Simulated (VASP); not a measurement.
# Sb (I4/mmm) in VASP: a series of runs, part 2 of 2

VASP 6.6.1.

**3. Electric field gradients, PBEsol (zz strain of -3 %)**

INCAR reads:

```
SYSTEM = Sb
  PREC = Accurate
  ENCUT = 400
  EDIFF = 1E-8
  ISMEAR = -1
  SIGMA = 0.05
  LREAL = .False.
  LASPH = .True.
  NELM = 120
  ALGO = Normal
  ISIF = 2
  LWAVE = .False.
  LCHARG = .False.
  GGA = PS
  LEFG = .True.
  NBANDS = 8
  GGA_COMPAT = .False.
```

KPOINTS reads:

```
regular mesh
0
Gamma
  19 19 19
  0 0 0
```

POSCAR reads:

```
Sb
1.0
   -1.5050000000      1.5050000000      2.4056000000
    1.5050000000     -1.5050000000      2.4056000000
    1.5050000000      1.5050000000     -2.4056000000
Sb
1
Direct
    0.0000000000      0.0000000000      0.0000000000
```

Potentials or basis: VASP PAW PBE potentials, release 64 (Sb).

Run with:

```bash
cat potpaw_PBE.64/Sb/POTCAR > POTCAR
mpirun -np 1 vasp_std > vasp.out
```

OUTCAR:

```text
SYSTEM = Sb
   PREC = Accurate
   ENCUT = 400
   EDIFF = 1E-8
   ISMEAR = -1
   LREAL = .False.
   LASPH = .True.
   NELM = 120
   ISIF = 2
   GGA = PS

 ion  position               nearest neighbor table
   1  0.000  0.000  0.000-

  LATTYP: Found a body centered tetragonal cell.
 ALAT       =     3.0100000000
 C/A-ratio  =     1.5984053156

  Lattice vectors:

 A1 = (  -1.5050000000,   1.5050000000,   2.4056000000)
 A2 = (   1.5050000000,  -1.5050000000,   2.4056000000)
 A3 = (   1.5050000000,   1.5050000000,  -2.4056000000)

Analysis of symmetry for initial positions (statically):
[... 467 lines left out ...]
    total drift:                                0.000000      0.000000      0.000000

  FREE ENERGIE OF THE ION-ELECTRON SYSTEM (eV)
  ---------------------------------------------------
  free  energy   TOTEN  =        -4.0848976375 eV

  energy  without entropy=       -4.0808338327  energy(sigma->0) =       -4.08286574

 Electric field gradients (V/A^2)
---------------------------------------------------------------------
 ion       V_xx      V_yy      V_zz      V_xy      V_xz      V_yz
---------------------------------------------------------------------
   1     -13.038   -13.038    26.076    -0.000    -0.000    -0.000
---------------------------------------------------------------------

 Electric field gradients after diagonalization (V/A^2)
 (convention: |V_zz| > |V_xx| > |V_yy|)
----------------------------------------------------------------------
 ion       V_xx      V_yy      V_zz     asymmetry (V_yy - V_xx)/ V_zz
----------------------------------------------------------------------
   1     -13.038   -13.038    26.076       0.000
----------------------------------------------------------------------

           NMR quadrupolar parameters

 Cq : quadrupolar parameter    Cq=e*Q*V_zz/h
 eta: asymmetry parameters     (V_yy - V_xx)/ V_zz
 Q  : nuclear electric quadrupole moment in mb (millibarn)
----------------------------------------------------------------------
 ion       Cq(MHz)       eta       Q (mb)
----------------------------------------------------------------------
   1       0.063       0.000       1.000
----------------------------------------------------------------------
```

OSZICAR:

```text
N       E                     dE             d eps       ncg     rms          rms(c)
DAV:   1     0.301728377476E+01    0.30173E+01   -0.14750E+03  9144   0.324E+02
DAV:   2    -0.402907124950E+01   -0.70464E+01   -0.67420E+01 11984   0.483E+01
DAV:   3    -0.409462416027E+01   -0.65553E-01   -0.65141E-01 11128   0.516E+00
DAV:   4    -0.409476906342E+01   -0.14490E-03   -0.14490E-03 13384   0.278E-01
DAV:   5    -0.409476933313E+01   -0.26971E-06   -0.26939E-06 11520   0.743E-03    0.252E+00
DAV:   6    -0.408863087883E+01    0.61385E-02   -0.70232E-04 11984   0.127E-01    0.150E+00
DAV:   7    -0.408490594199E+01    0.37249E-02   -0.16835E-03 10136   0.194E-01    0.286E-02
DAV:   8    -0.408489820367E+01    0.77383E-05   -0.37443E-05 13320   0.443E-02    0.558E-03
DAV:   9    -0.408489786488E+01    0.33878E-06   -0.65090E-07 12024   0.515E-03    0.250E-03
DAV:  10    -0.408489768434E+01    0.18054E-06   -0.25717E-08 12216   0.935E-04    0.427E-04
DAV:  11    -0.408489765693E+01    0.27417E-07   -0.20483E-09  8064   0.251E-04    0.694E-05
DAV:  12    -0.408489763410E+01    0.22830E-07   -0.10527E-10  5504   0.767E-05    0.295E-05
DAV:  13    -0.408489763745E+01   -0.33529E-08   -0.91926E-12  5064   0.246E-05
   1 F= -.40848976E+01 E0= -.40828657E+01  d E =-.406380E-02
```

stdout:

```text
POSCAR found type information on POSCAR Sb
 POSCAR found :  1 types and       1 ions
 scaLAPACK will be used
 -----------------------------------------------------------------------------
|                                                                             |
|                                                                             |
|     You enforced a specific xc type in the INCAR file but a different       |
|     I HOPE YOU KNOW WHAT YOU ARE DOING!                                     |
|                                                                             |
 -----------------------------------------------------------------------------

 LDA part: xc-table for (Slater+PW92), standard interpolation
 POSCAR, INCAR and KPOINTS ok, starting setup
 FFT: planning ... GRIDC
 FFT: planning ... GRID_SOFT
 FFT: planning ... GRID
 WAVECAR not read
 entering main loop
ion   1
```

It took 86 s on 1 thread of Intel Xeon 8259CL, shared host; peak memory 0.19 GiB.

Results:

| Property | Result |
| --- | --- |
| Free energy | -4.0849 eV |
| Pressure | 19.3 GPa |
| Band gap on the k mesh | zero (an odd number of electrons rules out a gap without spin polarisation) |
| Largest electric field gradient by atom | Sb +26.1 V/Å² |

Electric field gradients, principal values (V/Å²):
```csv
atom,least,middle,greatest (by size)
1 Sb,-13.038,-13.038,26.076
```

Caveat: the cell differs from its parent crystal (zz strain of -3 %); the cell stands under pressure; without QUAD_EFG the Cq values of the log hold for a quadrupole moment of 1 mb, not for the nuclei; the PAW data sets were made with another functional, which shifts forces and pressure a little; spin-orbit coupling is left out, which moves the levels of the heavy elements; an odd number of electrons without spin polarisation forces a metal; a magnetic or distorted state may lie lower.
